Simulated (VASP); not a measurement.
The system is Li.

```
Li
1.0
    -1.75465    1.75465    1.75465
     1.75465   -1.75465    1.75465
     1.75465    1.75465   -1.75465
Li
1
Direct
  0.00000 0.00000 0.00000
```

* Program: VASP 6.6.1
* Task: relaxation of volume and atoms at fixed shape
* Functional: PBEsol
* Potentials or basis: VASP PAW PBE potentials, release 64 (Li_sv)
* Cutoff: 750 eV
* k mesh: 8 × 8 × 8
* Occupations: fermi-dirac, width 0.05 eV
* Spin: no spin polarisation

At the start: pressure -0.9 GPa; volume 21.61 Å³/atom.

Problem. How do energy, volume and symmetry change on relaxing?

Solution. Over 3 steps the energy falls by 4.0 meV/atom and the volume is 20.37 Å³/atom (-5.7 %); space group Im-3m (No. 229, to 0.1 Å) before and after.

The path:
```tsv
step	energy change (eV)	largest force (eV/Å)	pressure (GPa)	volume (Å³)
1	0.0000	0.0000	-0.87	21.61
2	-0.0018	0.0000	-0.67	21.24
3	-0.0040	0.0000	-0.12	20.37
```

Final structure:
```xyz
1
Lattice="-1.7204 1.7204 1.7204 1.7204 -1.7204 1.7204 1.7204 1.7204 -1.7204" Properties=species:S:1:pos:R:3 pbc="T T T"
Li    0.0000    0.0000    0.0000
```

Caveat: the PAW data sets were made with another functional, which shifts forces and pressure a little.

Time and hardware: the PBEsol cell relaxation behind this needed 6.9 s on one MPI rank of Intel Xeon (Emerald Rapids). Command: `mpirun -np 1 vasp_std > vasp.out`. The host was shared with other jobs, which can slow a run.
